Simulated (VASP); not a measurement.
Write the native input for VASP 6.6.1 that does the following.

```
Task                   : single point
Functional             : PBE
Potentials or basis    : VASP PAW PBE potentials, release 64 (Zn, O, F)
Cutoff                 : 520 eV
k mesh                 : 1 × 1 × 1
Occupations            : gaussian, width 0.01 eV
Spin                   : collinear spin, zero start
Fixed moment           : 1 μB
Dipole correction      : no
Further INCAR settings : LREAL = Auto; ALGO = Normal; EDIFF = 1e-06; NBANDS = 370
```

The structure of Zn36O35F (a cell with a defect) lies in POSCAR:

```
Zn36O35F
1.0
    9.8397449803      0.0000000000      0.0000000000
   -4.9198724902      8.5214691197      0.0000000000
    0.0000000000      0.0000000000     10.5880969600
Zn O F
36 35 1
Direct
    0.2199340020      0.1102885179      0.2492375296
    0.1096415913      0.2217415330      0.0008244230
    0.2195334303      0.1100818222      0.7523432553
    0.1088183932      0.2212973433      0.5018218997
    0.2199895397      0.4434356400      0.2492658486
    0.1107189016      0.5561387647      0.0009636014
    0.2195677550      0.4432578573      0.7523238610
    0.1102498640      0.5552062653      0.5005005232
    0.2213752250      0.7775335689      0.2506010533
    0.1107146710      0.8883465680      0.0009741320
    0.2214753340      0.7776056662      0.7506470703
    0.1102567842      0.8887605034      0.5005159093
    0.5555546781      0.1102711448      0.2492618960
    0.4425909635      0.2198991298     -0.0010351501
    0.5558592216      0.1100685001      0.7523212667
    0.4324954867      0.1997274980      0.5073712985
    0.5547240914      0.4442317762      0.2296085339
    0.4426218609      0.5565205464     -0.0010395463
    0.5548193852      0.4442939237      0.7525906721
    0.4325904734      0.5664989893      0.5073804629
    0.5556311877      0.7790671497      0.2492439749
    0.4428930777      0.8883399716      0.0009832489
    0.5559143781      0.7796179556      0.7523496700
    0.4437729513      0.8887134888      0.5004916148
    0.8880985413      0.1109524330      0.2504021803
    0.7773449282      0.2216834736      0.0008197201
    0.8881679697      0.1109705519      0.7511773426
    0.7777408393      0.2212432441      0.5018146045
    0.8886696495      0.4433654461      0.2492376091
    0.7791650270      0.5564734011     -0.0010002715
    0.8890179141      0.4431927402      0.7523519401
    0.7992537954      0.5664730431      0.5073835126
    0.8886966804      0.7790253942      0.2492742005
    0.7774151332      0.8894721364      0.0008489785
    0.8890194464      0.7795486416      0.7523448434
    0.7777700470      0.8902479915      0.5018127636
    0.2210667783      0.1116492755      0.4389838176
    0.1101708145      0.2219846406      0.1898435864
    0.2209629446      0.1106440216      0.9404369451
    0.1105600082      0.2221792556      0.6900663287
    0.2211385691      0.4431999761      0.4390036356
    0.1104517502      0.5556668801      0.1900575446
    0.2210040593      0.4441457772      0.9404149185
    0.1102815677      0.5552436308      0.6890977463
    0.2214141429      0.7775657685      0.4400802455
    0.1104674389      0.8885095443      0.1900725304
    0.2214417219      0.7776059863      0.9393755614
    0.1102997006      0.8888062114      0.6891123217
    0.5558314211      0.1116264570      0.4389953875
    0.4431268261      0.2210333998      0.1902519037
    0.5549384606      0.1106224855      0.9404174627
    0.4438797607      0.2224397920      0.6910114126
    0.4431681581      0.5558770935      0.1902455624
    0.5547832955      0.4442904325      0.9418423136
    0.4439252963      0.5552592942      0.6910362563
    0.5558795858      0.7779411814      0.4389794939
    0.4432726024      0.8884940700      0.1900837742
    0.5549986616      0.7781554646      0.9404481486
    0.4438356515      0.8887984204      0.6890844961
    0.8881246653      0.1109420133      0.4395862966
    0.7769961197      0.2219125226      0.1898352879
    0.8881394341      0.1109701735      0.9397370294
    0.7769326638      0.2221306132      0.6900640739
    0.8873560603      0.4431440570      0.4389819656
    0.7779427061      0.5558412148      0.1902816757
    0.8884192959      0.4440972464      0.9404475298
    0.7766758741      0.5551928550      0.6910335389
    0.8873614856      0.7779173264      0.4390174612
    0.7770872143      0.8888720574      0.1898615964
    0.8884293876      0.7780902951      0.9404341556
    0.7769714591      0.8885749562      0.6900615963
    0.5547594091      0.4442586970      0.4403750633
```

The input as run:

INCAR

```
ALGO     = Normal         # electronic algorithm
EDIFF    = 1E-6           # SCF threshold, eV
ENCUT    = 520            # plane-wave cutoff, eV
GGA      = PE             # functional
GGA_COMPAT= F            
ISIF     = 2              # what is computed and relaxed
ISMEAR   = 0              # smearing method
ISPIN    = 2              # spin polarisation
LASPH    = T              # aspherical terms in the spheres
LCHARG   = F              # write CHGCAR
LORBIT   = 11             # projections on sites
LREAL    = Auto         
LWAVE    = F              # write WAVECAR
MAGMOM   = 0 0 0 0 0 0 0 0 0 0 0 0 0 0 0 0 0 0 0 0 0 0 0 0 0 0 0 0 0 0 0 0 0 0 0 0 0 0 0 0 0 0 0 0 0 0 0 0 0 0 0 0 0 0 0 0 0 0 0 0 0 0 0 0 0 0 0 0 0 0 0 0 # initial moments
NBANDS   = 370            # bands
NELM     = 200            # most SCF steps
NUPDOWN  = 1.0            # fixed moment
PREC     = Accurate       # precision mode
SIGMA    = 0.01           # smearing width, eV
```

KPOINTS

```
k-points
0
Gamma
  1 1 1
```

Potentials or basis: VASP PAW PBE potentials, release 64 (Zn, O, F).

Command:

```bash
$ cat potpaw_PBE.64/Zn/POTCAR potpaw_PBE.64/O/POTCAR potpaw_PBE.64/F/POTCAR > POTCAR
$ mpirun -np 1 vasp_gam > vasp.out
```

It gave:

```
Pressure                                              : 2.2 GPa
Largest force                                         : 0.032 eV/Å
Net moment                                            : 1.00 μB per cell
Valence electrons inside the program's atomic spheres : Zn 10.80, 10.79 (each value once); O 5.00, 4.99 (each value once); F 6.07
```

Caveat: the k points lie up to 0.74 Å⁻¹ apart; the total moment is fixed, so each spin has its own Fermi level and the state may be an excited one.

It took 67 min on 1 thread of Intel Xeon 8259CL, on a shared host, peak memory 1.5 GiB.
